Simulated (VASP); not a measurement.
# SnGeC in VASP: notebook

The runs below take SnGeC through single point, with PBE+D3(BJ).

All numbers are computed with VASP 6.6.1; they aren't measurements. Logs are shortened: lines on timing, memory, paths and dates and some standing lists are left out, and cuts for length are marked.

### 1 The cell of the first run

The cell holds a slab with vacuum, 3 atoms: a = 4.338 Å, b = 4.338 Å, c = 17.777 Å, α = 90.00°, β = 90.00°, γ = 120.00°.

### 2 Single point, PBE+D3(BJ), collinear spin

Contents of INCAR:

```
SYSTEM = SnGeC
ALGO     = Normal         ! electronic algorithm
DIPOL    = 0.5 0.5 0.294
EDIFF    = 1E-6           ! SCF threshold, eV
ENCUT    = 520            ! plane-wave cutoff, eV
GGA      = PE             ! functional
GGA_COMPAT= .FALSE.      
IDIPOL   = 3            
ISIF     = 2              ! what is computed and relaxed
ISMEAR   = 0              ! smearing method
ISPIN    = 2              ! spin polarisation
IVDW     = 12             ! dispersion correction
LASPH    = .TRUE.         ! aspherical terms in the spheres
LCHARG   = .TRUE.         ! write CHGCAR
LDIPOL   = .TRUE.       
LELF     = .TRUE.         ! ELF
LORBIT   = 11             ! projections on sites
LREAL    = .FALSE.        ! projectors in reciprocal space
LVACPOTAV= .TRUE.       
LVHAR    = .TRUE.       
LWAVE    = .FALSE.        ! write WAVECAR
MAGMOM   = 0 0 2          ! initial moments
NBANDS   = 27             ! bands
NELM     = 200            ! most SCF steps
NELMDL   = -8           
PREC     = Accurate       ! precision mode
SIGMA    = 0.05           ! smearing width, eV
```

Contents of KPOINTS:

```
k-points
0
G
  6 6 1
  0 0 0
```

Contents of POSCAR:

```
SnGeC
1.0
    4.3384064002      0.0000000000      0.0000000000
   -2.1692032001      3.7571701546      0.0000000000
    0.0000000000      0.0000000000     17.7770937328
Ge Sn C
1 1 1
Direct
    0.3333333333      0.6666666667      0.2687218622
    0.6666666667      0.3333333333      0.2250086578
    0.8888888889      0.1111111111      0.3874139292
```

Potentials or basis: VASP PAW PBE potentials, release 64 (Ge_d, Sn_d, C).

Launch:

```sh
$ cat potpaw_PBE.64/Ge_d/POTCAR potpaw_PBE.64/Sn_d/POTCAR potpaw_PBE.64/C/POTCAR > POTCAR
$ mpirun -np 1 vasp_std > vasp.out
```

OUTCAR:

```text
SYSTEM = SnGeC
   EDIFF = 1E-6
   ENCUT = 520
   GGA = PE
   ISIF = 2
   ISMEAR = 0
   ISPIN = 2
   IVDW = 12
   LASPH = .TRUE.
   LORBIT = 11
   LREAL = .FALSE.
   NELM = 200
   NELMDL = -8
   PREC = Accurate
 IVDW          = 12

 ion  position               nearest neighbor table
   1  0.333  0.667  0.269-   2 2.62   2 2.62   2 2.62
   2  0.667  0.333  0.225-   1 2.62   1 2.62   1 2.62
   3  0.889  0.111  0.387-

  LATTYP: Found a hexagonal cell.
 ALAT       =     4.3384064002
 C/A-ratio  =     4.0976091433

  Lattice vectors:

 A1 = (   4.3384064002,   0.0000000000,   0.0000000000)
 A2 = (  -2.1692032001,   3.7571701546,   0.0000000000)
 A3 = (   0.0000000000,   0.0000000000,  17.7770937328)

Analysis of symmetry for initial positions (statically):
=====================================================================
 Subroutine PRICEL returns:
 Original cell was already a primitive cell.

 Routine SETGRP: Setting up the symmetry group for a
 hexagonal supercell.

 Subroutine GETGRP returns: Found  2 space group operations
 (whereof  2 operations were pure point group operations)
 out of a pool of 24 trial point group operations.

The static configuration has the point symmetry C_1h.

Analysis of symmetry for dynamics (positions and initial velocities):
=====================================================================
 Subroutine PRICEL returns:
 Original cell was already a primitive cell.

 Routine SETGRP: Setting up the symmetry group for a
 hexagonal supercell.

 Subroutine GETGRP returns: Found  2 space group operations
 (whereof  2 operations were pure point group operations)
 out of a pool of 24 trial point group operations.

The dynamic configuration has the point symmetry C_1h.

Analysis of structural, dynamic, and magnetic symmetry:
=====================================================================
 Subroutine PRICEL returns:
 Original cell was already a primitive cell.

 Routine SETGRP: Setting up the symmetry group for a
 hexagonal supercell.

 Subroutine GETGRP returns: Found  2 space group operations
 (whereof  2 operations were pure point group operations)
 out of a pool of 24 trial point group operations.

The overall configuration has the point symmetry C_1h.

 Subroutine INISYM returns: Found  2 space group operations
 (whereof  2 operations are pure point group operations),
 and found     1 'primitive' translations

----------------------------------------------------------------------------------------

                                     Primitive cell

  volume of cell :     289.7690

  direct lattice vectors                    reciprocal lattice vectors
     4.338406400  0.000000000  0.000000000     0.230499383  0.133078881  0.000000000
    -2.169203200  3.757170155  0.000000000     0.000000000  0.266157762  0.000000000
     0.000000000  0.000000000 17.777093733     0.000000000  0.000000000  0.056252164

  length of vectors
     4.338406400  4.338406400 17.777093733     0.266157762  0.266157762  0.056252164

  position of ions in fractional coordinates (direct lattice)
     0.333333333  0.666666667  0.268721862
     0.666666667  0.333333333  0.225008658
     0.888888889  0.111111111  0.387413929

  ion indices of the primitive-cell ions
   primitive index   ion index
                 1           1
                 2           2
                 3           3

----------------------------------------------------------------------------------------

 KPOINTS: k-points

Automatic generation of k-mesh.
 Grid dimensions read from file:
 generate k-points for:    6    6    1

 Generating k-lattice:

  Cartesian coordinates                     Fractional coordinates (reciprocal lattice)
     0.038416564  0.022179814  0.000000000     0.166666667  0.000000000  0.000000000
     0.000000000  0.044359627  0.000000000     0.000000000  0.166666667  0.000000000
     0.000000000  0.000000000  0.056252164     0.000000000  0.000000000  1.000000000

  Length of vectors
     0.044359627  0.044359627  0.056252164

  Shift w.r.t. Gamma in fractional coordinates (k-lattice)
     0.000000000  0.000000000  0.000000000

 Subroutine IBZKPT returns following result:
 ===========================================

 Found     13 irreducible k-points:

 Following reciprocal coordinates:
            Coordinates               Weight
  0.000000  0.000000  0.000000      1.000000
  0.166667 -0.000000  0.000000      4.000000
 -0.166667  0.166667  0.000000      2.000000
  0.333333 -0.000000  0.000000      4.000000
 -0.333333  0.333333  0.000000      2.000000
  0.500000 -0.000000  0.000000      2.000000
  0.500000  0.500000  0.000000      1.000000
  0.166667  0.166667  0.000000      2.000000
 -0.166667  0.333333  0.000000      4.000000
  0.333333  0.166667  0.000000      4.000000
 -0.166667  0.500000  0.000000      4.000000
  0.500000  0.333333  0.000000      4.000000
  0.333333  0.333333  0.000000      2.000000
   k-points           NKPTS =     13   k-points in BZ     NKDIM =     13   number of bands    NBANDS=     27
   number of dos      NEDOS =    301   number of ions     NIONS =      3
   total plane-waves  NPLWV = 143360
   dimension x,y,z NGX =    32 NGY =   32 NGZ =  140
   dimension x,y,z NGXF=    64 NGYF=   64 NGZF=  280
   ions per type =               1   1   1
   NGX,Y,Z   is equivalent  to a cutoff of  12.26, 12.26, 13.09 a.u.
   NGXF,Y,Z  is equivalent  to a cutoff of  24.52, 24.52, 26.18 a.u.
 SYSTEM =  SnGeC
   PREC   = accura    normal or accurate (medium, high low for compatibility)
   ISTART =      0    job   : 0-new  1-cont  2-samecut
   ICHARG =      2    charge: 1-file 2-atom 10-const
   ISPIN  =      2    spin polarized calculation?
   LNONCOLLINEAR =      F non collinear calculations
   LSORBIT =      F    spin-orbit coupling
   LASPH  =      T    aspherical Exc in radial PAW
   ENCUT  =  520.0 eV  38.22 Ry    6.18 a.u.   8.07  8.07 33.05*2*pi/ulx,y,z
   NELM   =    200;   NELMIN=  2; NELMDL= -8     # of ELM steps
   EDIFF  = 0.1E-05   stopping-criterion for ELM
   LREAL  =      F    real-space projection
   EDIFFG = 0.1E-04   stopping-criterion for IOM
   NSW    =      0    number of steps for IOM
   IBRION =     -1    ionic relax: 0-MD 1-quasi-New 2-CG
   NFREE  =      0    steps in history (QN), initial steepest desc. (CG)
   ISIF   =      2    stress and relaxation
   ISYM   =      2    0-nonsym 1-usesym 2-fastsym
   POTIM  = 0.5000    time-step for ionic-motion
   TEBEG  =    0.0;   TEEND  =   0.0 temperature during run
   PSTRESS=    0.0 pullay stress
   NELECT =      32.0000    total number of electrons
   NUPDOWN=      -1.0000    fix difference up-down
   EMIN   =  10.00;   EMAX   =-10.00  energy-range for DOS
   EFERMI =   0.00;   METHOD = LEGACY
   ISMEAR =     0;   SIGMA  =   0.05  broadening in eV -4-tet -1-fermi 0-gaus
   EFERMI_NEDOS =   21; number of points for ismear=-14 and -15
   IALGO  =     38    algorithm
   IMIX   =      4    mixing-type and parameters
     AMIX     =   0.40;   BMIX     =  1.00
     AMIX_MAG =   1.60;   BMIX_MAG =  1.00
  volume/ion in A,a.u.               =      96.59       651.82
  Fermi-wavevector in a.u.,A,eV,Ry     =   0.785430  1.484248  8.393440  0.616900
  Thomas-Fermi vector in A             =   1.889764
   LORBIT       =     11    0 simple, 1 ext, 2 COOP (PROOUT), +10 PAW based schemes
   GGA     = PE    functional components
   LHFCALC =     F    Hartree Fock is set to
   AEXX    =    0.0000 exact exchange contribution
   IVDW    =    12    specifies the selected vdW correction
   LEPSILON=     F    determine dielectric tensor
   LRPA    =     F    only Hartree local field effects (RPA)
 spin polarized calculation
 Gauss-broadening in eV      SIGMA  =   0.05
  energy-cutoff  :      520.00
  volume of cell :      289.77
 maximum number of plane-waves:      7830
   NGX = 17   NGY = 17   NGZ = 67

 number of electron      32.0000011 magnetization       1.8888743

 dipolmoment           0.000000      0.000000      0.168372 electrons x Angstroem

 Free energy of the ion-electron system (eV)
  ---------------------------------------------------
  ext. energy  EPLUGINS =         0.00000000
  ---------------------------------------------------
  free energy    TOTEN  =        -9.84281579 eV

  energy without entropy =       -9.84096683  energy(sigma->0) =       -9.84189131

 E-fermi :  -2.7120     XC(G=0):  -3.1290

 val. band max:       -2.7213506654   @ k =   0.0000   0.0000   0.0000
 cond. band min:      -2.6629303151   @ k =  -0.3333   0.3333   0.0000
 fundamental gap:      0.0584203503
 Fermi energy:        -2.7119656029

 spin component 1

 k-point     1 :       0.0000    0.0000    0.0000
  band No.  band energies     occupation
      1     -27.2359      1.00000
      2     -27.2234      1.00000
      3     -27.2150      1.00000
      4     -27.1755      1.00000
      5     -27.1727      1.00000
      6     -24.1451      1.00000
[... 19 lines left out ...]
     26       4.3925      0.00000
     27       4.6406      0.00000
[... 336 lines left out ...]
      4     -27.1780      1.00000
      5     -27.1700      1.00000
      6     -24.1269      1.00000
[... 19 lines left out ...]
     26       4.8023      0.00000
     27       5.3959      0.00000
 Fermi energy:        -2.7119656029

 spin component 2

 k-point     1 :       0.0000    0.0000    0.0000
  band No.  band energies     occupation
      1     -27.2387      1.00000
      2     -27.2262      1.00000
      3     -27.2122      1.00000
      4     -27.1789      1.00000
      5     -27.1743      1.00000
      6     -24.1394      1.00000
[... 19 lines left out ...]
     26       4.6795      0.00000
     27       4.8422      0.00000
[... 337 lines left out ...]
      5     -27.1721      1.00000
      6     -24.1265      1.00000
[... 19 lines left out ...]
     26       5.0472      0.00000
     27       5.4368      0.00000

------------------------ aborting loop because EDIFF is reached ----------------------------------------

 Edisp (eV)   -0.47353

 E8    (eV) :    -0.2179

  FORCE on cell =-STRESS in cart. coord.  units (eV):
  Direction    XX          YY          ZZ          XY          YZ          ZX
  --------------------------------------------------------------------------------------
  -------------------------------------------------------------------------------------
  Total      -0.02852    -0.77498    -2.97840    -0.64645     0.37515    -0.64978
  in kB      -0.15770    -4.28497   -16.46803    -3.57432     2.07429    -3.59276
  external pressure =       -6.97 kB  Pullay stress =        0.00 kB

 VOLUME and BASIS-vectors are now :
 -----------------------------------------------------------------------------
  energy-cutoff  :      520.00
  volume of cell :      289.77
      direct lattice vectors                 reciprocal lattice vectors
     4.338406400  0.000000000  0.000000000     0.230499383  0.133078881  0.000000000
    -2.169203200  3.757170155  0.000000000     0.000000000  0.266157762  0.000000000
     0.000000000  0.000000000 17.777093733     0.000000000  0.000000000  0.056252164

 POSITION                                       TOTAL-FORCE (eV/Angst)
 -----------------------------------------------------------------------------------
     -0.00000      2.50478      4.77709         0.235588     -0.136017      1.109190
      2.16920      1.25239      4.00000         0.053115     -0.030666      0.213528
      3.61534      0.41746      6.88709        -0.288703      0.166683     -1.322718
 -----------------------------------------------------------------------------------
    total drift:                               -0.000022      0.000012      0.000757

  FREE ENERGIE OF THE ION-ELECTRON SYSTEM (eV)
  ---------------------------------------------------
  free  energy   TOTEN  =       -10.3163500324 eV

  energy  without entropy=      -10.3145010642  energy(sigma->0) =      -10.31542555

 vacuum level on the upper side and lower side of the slab         3.145         1.276

 total charge

# of ion       s       p       d       tot
------------------------------------------
    1        1.196   1.054   9.997  12.247
    2        1.222   1.078   9.972  12.273
    3        1.037   0.964   0.000   2.001
--------------------------------------------------
tot          3.456   3.096  19.969  26.521

 magnetization (x)

# of ion       s       p       d       tot
------------------------------------------
    1        0.001  -0.019   0.006  -0.013
    2        0.016  -0.015   0.002   0.003
    3        0.033   0.866   0.000   0.899
--------------------------------------------------
tot          0.050   0.832   0.008   0.890
```

Wall time 10 min (1 thread of Oxide Virtual Turin-like, shared host); peak memory 0.57 GiB.

What came out:

```
Free energy                                           : -10.3164 eV
Largest force                                         : 1.364 eV/Å
Net moment                                            : 1.89 μB per cell
Site moments                                          : Ge -0.01; Sn +0.00; C +0.90 μB
Valence electrons inside the program's atomic spheres : Ge 12.25; Sn 12.27; C 2.00
Dispersion energy per atom                            : -0.158 eV
```

Forces in eV/Å, atoms in the order of the input:
```
Ge   0.236 -0.136  1.109
Sn   0.053 -0.031  0.214
C   -0.289  0.167 -1.323
```

Caveat: spin-orbit coupling is left out, which moves the levels of the heavy elements.

[end of part 1 of 2]
